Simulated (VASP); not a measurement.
# Pb (Fm-3m) in VASP: a series of runs

The runs below take Pb through electric field gradients, with PBE.

All numbers are computed with VASP 6.6.1; they aren't measurements. Logs are shortened: lines on timing, memory, paths and dates and some standing lists are left out, and cuts for length are marked.

**1. The cell of the first run**

The structure is cubic, space group Fm-3m (No. 225). The conventional cell has a = 5.041 Å, b = 5.041 Å, c = 5.041 Å, α = 90.00°, β = 90.00°, γ = 90.00°. Within 4.7 Å of Pb (site symmetry m-3m) lie 12 Pb at 3.56 Å.

**2. Electric field gradients, PBE**

Contents of INCAR:

```
  PREC = Accurate
  ENCUT = 520
  EDIFF = 1E-8
  ISMEAR = -1
  SIGMA = 0.05
  LREAL = F
  LASPH = T
  NELM = 60
  ALGO = Normal
  ISIF = 2
  LWAVE = F
  LCHARG = F
  GGA = PE
  LEFG = T
  NBANDS = 13
```

Contents of KPOINTS:

```
Automatic mesh
0
Gamma
  13 13 13
```

Contents of POSCAR:

```
Pb
1.0
    0.0000000000      2.5204769711      2.5204769711
    2.5204769711      0.0000000000      2.5204769711
    2.5204769711      2.5204769711      0.0000000000
Pb
1
Direct
    0.0000000000      0.0000000000      0.0000000000
```

Potentials or basis: VASP PAW PBE potentials, release 64 (Pb_d).

Launch:

```
$ cat potpaw_PBE.64/Pb_d/POTCAR > POTCAR
$ mpirun -np 1 vasp_std > vasp.out
```

OUTCAR:

```text
PREC = Accurate
   ENCUT = 520
   EDIFF = 1E-8
   ISMEAR = -1
   LREAL = F
   LASPH = T
   NELM = 60
   ISIF = 2
   GGA = PE

 ion  position               nearest neighbor table
   1  0.000  0.000  0.000-

  LATTYP: Found a face centered cubic cell.
 ALAT       =     5.0409539422

  Lattice vectors:

 A1 = (   0.0000000000,   2.5204769711,   2.5204769711)
 A2 = (   2.5204769711,   0.0000000000,   2.5204769711)
 A3 = (   2.5204769711,   2.5204769711,   0.0000000000)

Analysis of symmetry for initial positions (statically):
=====================================================================
 Subroutine PRICEL returns:
 Original cell was already a primitive cell.

 Routine SETGRP: Setting up the symmetry group for a
 face centered cubic supercell.

 Subroutine GETGRP returns: Found 48 space group operations
 (whereof 48 operations were pure point group operations)
 out of a pool of 48 trial point group operations.

The static configuration has the point symmetry O_h .

Analysis of symmetry for dynamics (positions and initial velocities):
=====================================================================
 Subroutine PRICEL returns:
 Original cell was already a primitive cell.

 Routine SETGRP: Setting up the symmetry group for a
 face centered cubic supercell.

 Subroutine GETGRP returns: Found 48 space group operations
 (whereof 48 operations were pure point group operations)
 out of a pool of 48 trial point group operations.

The dynamic configuration has the point symmetry O_h .

 Subroutine INISYM returns: Found 48 space group operations
 (whereof 48 operations are pure point group operations),
 and found     1 'primitive' translations

----------------------------------------------------------------------------------------

                                     Primitive cell

  volume of cell :      32.0242

  direct lattice vectors                    reciprocal lattice vectors
     0.000000000  2.520476971  2.520476971    -0.198375151  0.198375151  0.198375151
     2.520476971  0.000000000  2.520476971     0.198375151 -0.198375151  0.198375151
     2.520476971  2.520476971  0.000000000     0.198375151  0.198375151 -0.198375151

  length of vectors
     3.564492716  3.564492716  3.564492716     0.343595841  0.343595841  0.343595841

  position of ions in fractional coordinates (direct lattice)
     0.000000000  0.000000000  0.000000000

  ion indices of the primitive-cell ions
   primitive index   ion index
                 1           1

----------------------------------------------------------------------------------------

 KPOINTS: Automatic mesh

Automatic generation of k-mesh.
 Grid dimensions read from file:
 generate k-points for:   13   13   13

 Generating k-lattice:

  Cartesian coordinates                     Fractional coordinates (reciprocal lattice)
    -0.015259627  0.015259627  0.015259627     0.076923077  0.000000000  0.000000000
     0.015259627 -0.015259627  0.015259627     0.000000000  0.076923077  0.000000000
     0.015259627  0.015259627 -0.015259627     0.000000000  0.000000000  0.076923077

  Length of vectors
     0.026430449  0.026430449  0.026430449

  Shift w.r.t. Gamma in fractional coordinates (k-lattice)
     0.000000000  0.000000000  0.000000000

 Subroutine IBZKPT returns following result:
 ===========================================

 Found     84 irreducible k-points:

 Following reciprocal coordinates:
            Coordinates               Weight
  0.000000  0.000000  0.000000      1.000000
  0.076923  0.000000  0.000000      8.000000
  0.153846  0.000000  0.000000      8.000000
  0.230769  0.000000  0.000000      8.000000
  0.307692  0.000000  0.000000      8.000000
  0.384615  0.000000  0.000000      8.000000
[... 16 lines left out ...]
  0.384615  0.153846  0.000000     24.000000
  0.461538  0.153846  0.000000     24.000000
 [... further k-points ...]
   k-points           NKPTS =     84   k-points in BZ     NKDIM =     84   number of bands    NBANDS=     13
   number of dos      NEDOS =    301   number of ions     NIONS =      1
   total plane-waves  NPLWV =  21952
   dimension x,y,z NGX =    28 NGY =   28 NGZ =   28
   dimension x,y,z NGXF=    56 NGYF=   56 NGZF=   56
   ions per type =               1
   NGX,Y,Z   is equivalent  to a cutoff of  13.06, 13.06, 13.06 a.u.
   NGXF,Y,Z  is equivalent  to a cutoff of  26.12, 26.12, 26.12 a.u.
 SYSTEM =  unknown system
   PREC   = accura    normal or accurate (medium, high low for compatibility)
   ISTART =      0    job   : 0-new  1-cont  2-samecut
   ICHARG =      2    charge: 1-file 2-atom 10-const
   ISPIN  =      1    spin polarized calculation?
   LNONCOLLINEAR =      F non collinear calculations
   LSORBIT =      F    spin-orbit coupling
   LASPH  =      T    aspherical Exc in radial PAW
   ENCUT  =  520.0 eV  38.22 Ry    6.18 a.u.   6.63  6.63  6.63*2*pi/ulx,y,z
   NELM   =     60;   NELMIN=  2; NELMDL= -5     # of ELM steps
   EDIFF  = 0.1E-07   stopping-criterion for ELM
   LREAL  =      F    real-space projection
   EDIFFG = 0.1E-06   stopping-criterion for IOM
   NSW    =      0    number of steps for IOM
   IBRION =     -1    ionic relax: 0-MD 1-quasi-New 2-CG
   NFREE  =      0    steps in history (QN), initial steepest desc. (CG)
   ISIF   =      2    stress and relaxation
   ISYM   =      2    0-nonsym 1-usesym 2-fastsym
   POTIM  = 0.5000    time-step for ionic-motion
   TEBEG  =    0.0;   TEEND  =   0.0 temperature during run
   PSTRESS=    0.0 pullay stress
   NELECT =      14.0000    total number of electrons
   NUPDOWN=      -1.0000    fix difference up-down
   EMIN   =  10.00;   EMAX   =-10.00  energy-range for DOS
   EFERMI =   0.00;   METHOD = LEGACY
   ISMEAR =    -1;   SIGMA  =   0.05  broadening in eV -4-tet -1-fermi 0-gaus
   EFERMI_NEDOS =   21; number of points for ismear=-14 and -15
   IALGO  =     38    algorithm
   IMIX   =      4    mixing-type and parameters
     AMIX     =   0.40;   BMIX     =  1.00
     AMIX_MAG =   1.60;   BMIX_MAG =  1.00
  volume/ion in A,a.u.               =      32.02       216.11
  Fermi-wavevector in a.u.,A,eV,Ry     =   1.242486  2.347958 21.004280  1.543771
  Thomas-Fermi vector in A             =   2.376838
   LORBIT       =      0    0 simple, 1 ext, 2 COOP (PROOUT), +10 PAW based schemes
   GGA     = PE    functional components
   LHFCALC =     F    Hartree Fock is set to
   AEXX    =    0.0000 exact exchange contribution
   IVDW    =     0    specifies the selected vdW correction
   LEPSILON=     F    determine dielectric tensor
   LRPA    =     F    only Hartree local field effects (RPA)
 non-spin polarized calculation
  energy-cutoff  :      520.00
  volume of cell :       32.02
 maximum number of plane-waves:       887
   NGX = 13   NGY = 13   NGZ = 13

 number of electron      14.0000003 magnetization

 Free energy of the ion-electron system (eV)
  ---------------------------------------------------
  ext. energy  EPLUGINS =         0.00000000
  ---------------------------------------------------
  free energy    TOTEN  =        -3.56444425 eV

  energy without entropy =       -3.55885852  energy(sigma->0) =       -3.56165138

 E-fermi :   6.7342     XC(G=0):  -9.9253

 val. band max:        6.7266730977   @ k =   0.3846   0.2308   0.0769
 cond. band min:       6.8039673145   @ k =   0.3846   0.3077   0.0769
 fundamental gap:      0.0772942168
 Fermi energy:         6.7341868346

 k-point     1 :       0.0000    0.0000    0.0000
  band No.  band energies     occupation
      1     -10.3507      2.00000
      2     -10.3507      2.00000
      3     -10.3507      2.00000
      4     -10.2329      2.00000
      5     -10.2329      2.00000
      6      -4.7101      2.00000
      7      13.6791      0.00000
      8      13.6791      0.00000
      9      13.6791      0.00000
     10      16.4091      0.00000
     11      17.3359      0.00000
     12      18.7772      0.00000
     13      18.7772      0.00000

 k-point     2 :       0.0769    0.0000    0.0000
  band No.  band energies     occupation
      1     -10.3507      2.00000
      2     -10.3435      2.00000
      3     -10.3435      2.00000
      4     -10.2333      2.00000
      5     -10.2333      2.00000
      6      -4.6026      2.00000
      7      12.3986      0.00000
      8      13.5456      0.00000
      9      13.5456      0.00000
     10      16.1007      0.00000
     11      17.9841      0.00000
[... 339 lines left out ...]
 k-point    24 :       0.4615    0.1538    0.0000
  band No.  band energies     occupation
      1     -10.3760      2.00000
      2     -10.3184      2.00000
      3     -10.2889      2.00000
      4     -10.1815      2.00000
      5     -10.1156      2.00000
      6      -1.6109      2.00000
      7       3.9721      2.00000
      8       9.7411      0.00000
      9      10.8287      0.00000
     10      14.2388      0.00000
     11      18.3866      0.00000
     12      19.4291      0.00000
     13      20.0689      0.00000

 [... further k-points ...]
[... 5 lines left out ...]
  --------------------------------------------------------------------------------------
  -------------------------------------------------------------------------------------
  Total       -0.0103459     -0.0103459     -0.0103459      0.0000000      0.0000000      0.0000000
  in kB       -0.5176091     -0.5176091     -0.5176091      0.0000000      0.0000000      0.0000000
  external PRESSURE =      -0.5176091 kB  Pullay stress =       0.0000000 kB

 VOLUME and BASIS-vectors are now :
 -----------------------------------------------------------------------------
  energy-cutoff  :      520.00
  volume of cell :       32.02
      direct lattice vectors                 reciprocal lattice vectors
     0.000000000  2.520476971  2.520476971    -0.198375151  0.198375151  0.198375151
     2.520476971  0.000000000  2.520476971     0.198375151 -0.198375151  0.198375151
     2.520476971  2.520476971  0.000000000     0.198375151  0.198375151 -0.198375151

 POSITION                                       TOTAL-FORCE (eV/Angst)
 -----------------------------------------------------------------------------------
      0.00000      0.00000      0.00000         0.000000      0.000000      0.000000
 -----------------------------------------------------------------------------------
    total drift:                               -0.000000     -0.000000     -0.000000

  FREE ENERGIE OF THE ION-ELECTRON SYSTEM (eV)
  ---------------------------------------------------
  free  energy   TOTEN  =        -3.5644442452 eV

  energy  without entropy=       -3.5588585200  energy(sigma->0) =       -3.56165138

 Electric field gradients (V/A^2)
---------------------------------------------------------------------
 ion       V_xx      V_yy      V_zz      V_xy      V_xz      V_yz
---------------------------------------------------------------------
   1      -0.000     0.000     0.000     0.000     0.000     0.000
---------------------------------------------------------------------

 Electric field gradients after diagonalization (V/A^2)
 (convention: |V_zz| > |V_xx| > |V_yy|)
----------------------------------------------------------------------
 ion       V_xx      V_yy      V_zz     asymmetry (V_yy - V_xx)/ V_zz
----------------------------------------------------------------------
   1      -0.000    -0.000     0.000       0.000
----------------------------------------------------------------------

           NMR quadrupolar parameters

 Cq : quadrupolar parameter    Cq=e*Q*V_zz/h
 eta: asymmetry parameters     (V_yy - V_xx)/ V_zz
 Q  : nuclear electric quadrupole moment in mb (millibarn)
----------------------------------------------------------------------
 ion       Cq(MHz)       eta       Q (mb)
----------------------------------------------------------------------
   1       0.000       0.000       1.000
----------------------------------------------------------------------
```

Wall time 16 s (1 thread of Intel Xeon 6975P-C (Granite Rapids), shared host); peak memory 0.17 GiB.

Results:

* Free energy: -3.5644 eV
* Pressure: -0.1 GPa
* Band gap on the k mesh: zero (bands 7 and 8 overlap by 8.55 eV)
* Largest electric field gradient by atom: under 0.05 V/Å² on every atom

Caveat: spin-orbit coupling is left out, which moves the levels of the heavy elements.

[end of part 1 of 2]

The gap in the log of VASP goes by the Fermi energy; the results here count the filled bands.